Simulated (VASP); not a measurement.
# W12S in VASP: single point with PBE

Aim: the single point of W12S with PBE.

All numbers are computed with VASP 6.6.1; they aren't measurements. Logs are shortened: lines on timing, memory, paths and dates and some standing lists are left out, and cuts for length are marked.

### Step 1. The cell of the first run

The cell holds a slab with vacuum, 13 atoms: a = 5.514 Å, b = 5.514 Å, c = 19.856 Å, α = 90.00°, β = 90.00°, γ = 109.47°.

### Step 2. Single point, PBE

INCAR reads:

```
ALGO     = Normal         # electronic algorithm
DIPOL    = 0.5 0.5 0.327
EDIFF    = 1E-6           # SCF threshold, eV
ENCUT    = 520            # plane-wave cutoff, eV
GGA      = PE             # functional
IDIPOL   = 3            
ISIF     = 2              # what is computed and relaxed
ISMEAR   = 0              # smearing method
LASPH    = True           # aspherical terms in the spheres
LCHARG   = False          # write CHGCAR
LDIPOL   = True         
LREAL    = False          # projectors in reciprocal space
LWAVE    = False          # write WAVECAR
NBANDS   = 99             # bands
NELM     = 80             # most SCF steps
PREC     = Accurate       # precision mode
SIGMA    = 0.1            # smearing width, eV
```

KPOINTS reads:

```
k-points
0
Gamma
  5 5 1
```

POSCAR reads:

```
W12S
1.0
    5.5143287168      0.0000000000      0.0000000000
   -1.8381095723      5.1989589724      0.0000000000
    0.0000000000      0.0000000000     19.8562160940
W S
12 1
Direct
    0.2500000000      0.2500000000      0.2014482508
    0.2500000000      0.7500000000      0.2014482508
    0.7500000000      0.2500000000      0.2014482508
    0.7500000000      0.7500000000      0.2014482508
    0.0000000000      0.0000000000      0.3111437106
    0.0000000000      0.5000000000      0.3111437106
    0.5000000000      0.0000000000      0.3111437106
    0.5000000000      0.5000000000      0.3111437106
    0.2500000000      0.2500000000      0.4208362789
    0.2500000000      0.7500000000      0.4208362789
    0.7500000000      0.2500000000      0.4208362789
    0.7500000000      0.7500000000      0.4208362789
    0.3333333333      0.5833333333      0.5169944559
```

Potentials or basis: VASP PAW PBE potentials, release 64 (W_sv, S).

Run with:

```bash
$ cat potpaw_PBE.64/W_sv/POTCAR potpaw_PBE.64/S/POTCAR > POTCAR
$ mpirun -np 1 vasp_std > vasp.out
```

OUTCAR:

```text
EDIFF = 1E-6
   ENCUT = 520
   GGA = PE
   ISIF = 2
   ISMEAR = 0
   LASPH = True
   LREAL = False
   NELM = 80
   PREC = Accurate

 ion  position               nearest neighbor table
   1  0.250  0.250  0.201-   5 2.70   8 2.70   2 2.76   2 2.76   3 2.76   3 2.76   7 3.13   6 3.13
                             4 3.18   4 3.18
   2  0.250  0.750  0.201-   6 2.70   7 2.70   1 2.76   1 2.76   4 2.76   4 2.76   5 3.13   8 3.13
                             3 3.18   3 3.18
   3  0.750  0.250  0.201-   6 2.70   7 2.70   4 2.76   4 2.76   1 2.76   1 2.76   5 3.13   8 3.13
                             2 3.18   2 3.18
   4  0.750  0.750  0.201-   5 2.70   8 2.70   3 2.76   3 2.76   2 2.76   2 2.76   7 3.13   6 3.13
                             1 3.18   1 3.18
   5  0.000  0.000  0.311-   9 2.70  12 2.70   1 2.70   4 2.70   6 2.76   6 2.76   7 2.76   7 2.76
                            11 3.13  10 3.13   3 3.13   2 3.13   8 3.18   8 3.18
   6  0.000  0.500  0.311-  10 2.70  11 2.70   2 2.70   3 2.70   5 2.76   5 2.76   8 2.76   8 2.76
                             9 3.13  12 3.13   1 3.13   4 3.13   7 3.18   7 3.18
   7  0.500  0.000  0.311-  10 2.70  11 2.70   2 2.70   3 2.70   8 2.76   8 2.76   5 2.76   5 2.76
                             9 3.13  12 3.13   1 3.13   4 3.13   6 3.18   6 3.18
   8  0.500  0.500  0.311-   9 2.70  12 2.70   1 2.70   4 2.70   7 2.76   7 2.76   6 2.76   6 2.76
                            11 3.13  10 3.13   3 3.13   2 3.13   5 3.18   5 3.18
   9  0.250  0.250  0.421-  13 2.58   8 2.70   5 2.70  10 2.76  10 2.76  11 2.76  11 2.76   6 3.13
                             7 3.13  12 3.18  12 3.18
  10  0.250  0.750  0.421-  13 2.23   7 2.70   6 2.70   9 2.76   9 2.76  12 2.76  12 2.76   8 3.13
                             5 3.13  11 3.18  11 3.18
  11  0.750  0.250  0.421-   6 2.70   7 2.70  12 2.76  12 2.76   9 2.76   9 2.76   5 3.13   8 3.13
                            10 3.18  10 3.18
  12  0.750  0.750  0.421-   5 2.70   8 2.70  11 2.76  11 2.76  10 2.76  10 2.76  13 2.89   6 3.13
                             7 3.13   9 3.18   9 3.18
  13  0.333  0.583  0.517-  10 2.23   9 2.58  12 2.89

  LATTYP: Found a base centered orthorhombic cell.
 ALAT       =     6.3673983380
 B/A-ratio  =     1.4142135624
 C/A-ratio  =     3.1184190214

  Lattice vectors:

 A1 = (   5.5143287168,   0.0000000000,   0.0000000000)
 A2 = (  -1.8381095723,   5.1989589724,   0.0000000000)
 A3 = (   0.0000000000,   0.0000000000,  19.8562160940)

Analysis of symmetry for initial positions (statically):
=====================================================================
 Subroutine PRICEL returns:
 Original cell was already a primitive cell.

 Routine SETGRP: Setting up the symmetry group for a
 base centered orthorhombic supercell.

 Subroutine GETGRP returns: Found  1 space group operations
 (whereof  1 operations were pure point group operations)
 out of a pool of  8 trial point group operations.

The static configuration has the point symmetry C_1 .

Analysis of symmetry for dynamics (positions and initial velocities):
=====================================================================
 Subroutine PRICEL returns:
 Original cell was already a primitive cell.

 Routine SETGRP: Setting up the symmetry group for a
 base centered orthorhombic supercell.

 Subroutine GETGRP returns: Found  1 space group operations
 (whereof  1 operations were pure point group operations)
 out of a pool of  8 trial point group operations.

The dynamic configuration has the point symmetry C_1 .

 Subroutine INISYM returns: Found  1 space group operations
 (whereof  1 operations are pure point group operations),
 and found     1 'primitive' translations

----------------------------------------------------------------------------------------

                                     Primitive cell

  volume of cell :     569.2533

  direct lattice vectors                    reciprocal lattice vectors
     5.514328717  0.000000000  0.000000000     0.181345736  0.064115400  0.000000000
    -1.838109572  5.198958972  0.000000000     0.000000000  0.192346200  0.000000000
     0.000000000  0.000000000 19.856216094     0.000000000  0.000000000  0.050362063

  length of vectors
     5.514328717  5.514328717 19.856216094     0.192346200  0.192346200  0.050362063

  position of ions in fractional coordinates (direct lattice)
     0.250000000  0.250000000  0.201448251
     0.250000000  0.750000000  0.201448251
     0.750000000  0.250000000  0.201448251
[... 58 lines left out ...]
  0.400000  0.000000  0.000000      2.000000
  0.000000  0.400000  0.000000      2.000000
  0.200000  0.200000  0.000000      2.000000
  0.400000  0.200000  0.000000      2.000000
  0.200000  0.400000  0.000000      2.000000
 -0.400000  0.200000  0.000000      2.000000
  0.200000 -0.400000  0.000000      2.000000
 -0.200000  0.200000  0.000000      2.000000
  0.400000  0.400000  0.000000      2.000000
 -0.400000  0.400000  0.000000      2.000000
   k-points           NKPTS =     13   k-points in BZ     NKDIM =     13   number of bands    NBANDS=     99
   number of dos      NEDOS =    301   number of ions     NIONS =     13
   total plane-waves  NPLWV = 264600
   dimension x,y,z NGX =    42 NGY =   42 NGZ =  150
   dimension x,y,z NGXF=    84 NGYF=   84 NGZF=  300
   ions per type =              12   1
   NGX,Y,Z   is equivalent  to a cutoff of  12.66, 12.66, 12.56 a.u.
   NGXF,Y,Z  is equivalent  to a cutoff of  25.32, 25.32, 25.12 a.u.
 SYSTEM =  unknown system
   PREC   = accura    normal or accurate (medium, high low for compatibility)
   ISTART =      0    job   : 0-new  1-cont  2-samecut
   ICHARG =      2    charge: 1-file 2-atom 10-const
   ISPIN  =      1    spin polarized calculation?
   LNONCOLLINEAR =      F non collinear calculations
   LSORBIT =      F    spin-orbit coupling
   LASPH  =      T    aspherical Exc in radial PAW
   ENCUT  =  520.0 eV  38.22 Ry    6.18 a.u.  10.25 10.25 36.92*2*pi/ulx,y,z
   NELM   =     80;   NELMIN=  2; NELMDL= -5     # of ELM steps
   EDIFF  = 0.1E-05   stopping-criterion for ELM
   LREAL  =      F    real-space projection
   EDIFFG = 0.1E-04   stopping-criterion for IOM
   NSW    =      0    number of steps for IOM
   IBRION =     -1    ionic relax: 0-MD 1-quasi-New 2-CG
   NFREE  =      0    steps in history (QN), initial steepest desc. (CG)
   ISIF   =      2    stress and relaxation
   ISYM   =      2    0-nonsym 1-usesym 2-fastsym
   POTIM  = 0.5000    time-step for ionic-motion
   TEBEG  =    0.0;   TEEND  =   0.0 temperature during run
   PSTRESS=    0.0 pullay stress
   NELECT =     174.0000    total number of electrons
   NUPDOWN=      -1.0000    fix difference up-down
   EMIN   =  10.00;   EMAX   =-10.00  energy-range for DOS
   EFERMI =   0.00;   METHOD = LEGACY
   ISMEAR =     0;   SIGMA  =   0.10  broadening in eV -4-tet -1-fermi 0-gaus
   EFERMI_NEDOS =   21; number of points for ismear=-14 and -15
   IALGO  =     38    algorithm
   IMIX   =      4    mixing-type and parameters
     AMIX     =   0.40;   BMIX     =  1.00
     AMIX_MAG =   1.60;   BMIX_MAG =  1.00
  volume/ion in A,a.u.               =      43.79       295.50
  Fermi-wavevector in a.u.,A,eV,Ry     =   1.102781  2.083955 16.546408  1.216127
  Thomas-Fermi vector in A             =   2.239229
   LORBIT       =      0    0 simple, 1 ext, 2 COOP (PROOUT), +10 PAW based schemes
   GGA     = PE    functional components
   LHFCALC =     F    Hartree Fock is set to
   AEXX    =    0.0000 exact exchange contribution
   IVDW    =     0    specifies the selected vdW correction
   LEPSILON=     F    determine dielectric tensor
   LRPA    =     F    only Hartree local field effects (RPA)
 non-spin polarized calculation
 Gauss-broadening in eV      SIGMA  =   0.10
  energy-cutoff  :      520.00
  volume of cell :      569.25
 maximum number of plane-waves:     15340
 NGX is ok and might be reduce to    42

 dipolmoment           0.000000      0.000000     -0.155629 electrons x Angstroem

 number of electron     174.0000031 magnetization

 dipolmoment           0.000000      0.000000      0.017170 electrons x Angstroem

 Free energy of the ion-electron system (eV)
  ---------------------------------------------------
  ext. energy  EPLUGINS =         0.00000000
  ---------------------------------------------------
  free energy    TOTEN  =      -149.94345559 eV

  energy without entropy =     -149.88081315  energy(sigma->0) =     -149.91213437

 E-fermi :   0.9305     XC(G=0):  -5.9049

 val. band max:        0.9241650674   @ k =  -0.2000   0.2000   0.0000
 cond. band min:       0.9501510367   @ k =  -0.4000   0.2000   0.0000
 fundamental gap:      0.0259859693
 Fermi energy:         0.9305307046

 k-point     1 :       0.0000    0.0000    0.0000
  band No.  band energies     occupation
      1     -73.1969      2.00000
      2     -73.1237      2.00000
      3     -73.0907      2.00000
      4     -73.0834      2.00000
      5     -73.0678      2.00000
      6     -73.0413      2.00000
[... 1315 lines left out ...]
     98       2.2017      0.00000
     99       2.3492      0.00000

------------------------ aborting loop because EDIFF is reached ----------------------------------------

 vacuum level on the upper side and lower side of the slab       (xc-potential included)        -0.040        -0.122

  FORCE on cell =-STRESS in cart. coord.  units (eV):
  Direction    XX          YY          ZZ          XY          YZ          ZX
  --------------------------------------------------------------------------------------
  -------------------------------------------------------------------------------------
  Total       -9.1119656    -11.2828066      2.4742348     -4.9173603     -2.2543028      2.9511530
  in kB      -25.6458515    -31.7557369      6.9637946    -13.8400316     -6.3447908      8.3060926
  external PRESSURE =     -16.8125979 kB  Pullay stress =       0.0000000 kB

 VOLUME and BASIS-vectors are now :
 -----------------------------------------------------------------------------
  energy-cutoff  :      520.00
  volume of cell :      569.25
      direct lattice vectors                 reciprocal lattice vectors
     5.514328717  0.000000000  0.000000000     0.181345736  0.064115400  0.000000000
    -1.838109572  5.198958972  0.000000000     0.000000000  0.192346200  0.000000000
     0.000000000  0.000000000 19.856216094     0.000000000  0.000000000  0.050362063

 POSITION                                       TOTAL-FORCE (eV/Angst)
 -----------------------------------------------------------------------------------
      0.91905      1.29974      4.00000        -0.078751     -0.051279     -0.048263
     -0.00000      3.89922      4.00000         0.026858      0.010709      0.061487
      3.67622      1.29974      4.00000        -0.022529     -0.068876     -0.028889
      2.75716      3.89922      4.00000        -0.058151      0.170940     -0.022194
      0.00000      0.00000      6.17814         0.117510     -0.135122     -0.432379
     -0.91905      2.59948      6.17814        -0.099263     -0.119666     -0.186497
      2.75716      0.00000      6.17814         0.101975      0.211260     -0.256220
      1.83811      2.59948      6.17814        -0.006672      0.090161     -0.234302
      0.91905      1.29974      8.35622        -0.089036     -0.393034      1.074600
     -0.00000      3.89922      8.35622        -1.486118      1.285169     -0.210695
      3.67622      1.29974      8.35622        -0.135192     -0.006619     -0.353970
      2.75716      3.89922      8.35622         0.356773     -0.006293      0.611506
      0.76588      3.03273     10.26555         1.372596     -0.987352      0.025816
 -----------------------------------------------------------------------------------
    total drift:                                0.000003     -0.000006      0.001187

  FREE ENERGIE OF THE ION-ELECTRON SYSTEM (eV)
  ---------------------------------------------------
  free  energy   TOTEN  =      -149.9434555868 eV

  energy  without entropy=     -149.8808131499  energy(sigma->0) =     -149.91213437

 vacuum level on the upper side and lower side of the slab         5.860         5.766
```

Run time: 63 min. Hardware: 1 thread of AMD EPYC 7R13, shared host; peak memory 0.9 GiB.

Results:

```
Free energy            : -149.9435 eV
Largest force          : 1.976 eV/Å
Band gap on the k mesh : zero (bands 87 and 88 overlap by 1.37 eV)
```

Forces in eV/Å, atoms in the order of the input:
```
W   -0.079 -0.051 -0.048
W    0.027  0.011  0.061
W   -0.023 -0.069 -0.029
W   -0.058  0.171 -0.022
W    0.118 -0.135 -0.432
W   -0.099 -0.120 -0.186
W    0.102  0.211 -0.256
W   -0.007  0.090 -0.234
W   -0.089 -0.393  1.075
W   -1.486  1.285 -0.211
W   -0.135 -0.007 -0.354
W    0.357 -0.006  0.612
S    1.373 -0.987  0.026
```

Caveat: spin-orbit coupling is left out, which moves the levels of the heavy elements.

The gap in the log of VASP goes by the Fermi energy; the results here count the filled bands.